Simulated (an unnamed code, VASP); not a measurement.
# Two plane-wave programs on MgSe

The input POSCAR:

```
MgSe
1.0
    0.0000000000      2.5819496659      2.5819496659
    2.5819496659      0.0000000000      2.5819496659
    2.5819496659      2.5819496659      0.0000000000
Mg Se
1 1
Direct
    0.0000000000      0.0000000000      0.0000000000
    0.5000000000      0.5000000000      0.5000000000
```

INCAR.step1

```
SYSTEM = MgSe
ALGO = Normal
EDIFF = 1E-5
ENCUT = 660
GGA = PE
GGA_COMPAT = .False.
ISMEAR = 0
LASPH = .True.
LCHARG = .False.
LREAL = .False.
LWAVE = .True.
NBANDS = 11
NELM = 120
PREC = Accurate
SIGMA = 0.01
```

The input INCAR.step2:

```
SYSTEM = MgSe
ALGO = Normal
EDIFF = 1E-6
ENCUT = 660
GGA_COMPAT = .False.
ISIF = 2
ISMEAR = 0
ISTART = 1
LASPH = .True.
LCHARG = .False.
LMIXTAU = .True.
LREAL = .False.
LWAVE = .False.
METAGGA = R2SCAN
NBANDS = 11
NELM = 120
PREC = Accurate
SIGMA = 0.01
```

File KPOINTS:

```
k-points
0
Gamma
  8 8 8
  0 0 0
```

Input for the unnamed code:

```yaml
crystal:
  lattice:
    - [0.0, 2.5819496659, 2.5819496659]
    - [2.5819496659, 0.0, 2.5819496659]
    - [2.5819496659, 2.5819496659, 0.0]
  atoms:
    - { symbol: Mg, position: [0.0, 0.0, 0.0] }
    - { symbol: Se, position: [0.5, 0.5, 0.5] }
kpoints:
  mp_grid: { grid: [8, 8, 8] }
  band_path:
    path:
      - [0.0, 0.0, 0.0]
      - [0.5, 0.0, 0.5]
      - [0.625, 0.25, 0.625]
      - [0.375, 0.375, 0.75]
      - [0.5, 0.5, 0.5]
      - [0.5, 0.25, 0.75]
      - [0.0, 0.5, 0.5]
    npoints: 1
hamiltonian:
  xc: r2scan
scf:
  occupations: { method: fixed }
  n_extra_bands: 4
output:
  forces: true
  stress: true
  eigenvalues: true
  write_density: true
  write_potential: true
  elf: true
  volumetric_format: npy
```

Change from the starting cell: hydrostatic strain -5.6%.

Alike in both runs: task single point; functional r2SCAN; k mesh 8 × 8 × 8; no spin polarisation.

|  | VASP | unnamed code |
| --- | --- | --- |
| version | VASP 6.6.1 | unnamed code |
| potentials or method | VASP PAW PBE potentials, release 64 (Mg, Se) | plane waves, PAW |
| plane-wave cutoff (eV) | 660 | 500 |
| occupations | gaussian, width 0.01 eV | fixed |
| valence electrons in the cell | 8 | 26 |

|  | VASP | unnamed code | unnamed code less VASP |
| --- | --- | --- | --- |
| gap on the k mesh at the Fermi level (eV) | 2.73 | 2.77 | +0.035 |
| pressure (GPa) | 16.1 | 16.4 | +0.32 |

VASP's potentials were made for PBE, not for r2SCAN. VASP's potentials hold 8 valence electrons a cell and the unnamed code's 26, so a difference there can come from the potentials and not from the codes.

Run times:

- unnamed code: 1.2 s of wall time on 4 threads of an Arm Neoverse V2, started by `dft run input.yaml --threads 4 --pin off --max-ram 4608MiB --backend cpu --events-out ev --progress --plain --runs-dir out`.

Each time is that of a single run on a shared host, so it is rough. A run may also have computed things that aren't shown. The unnamed code was a development build.
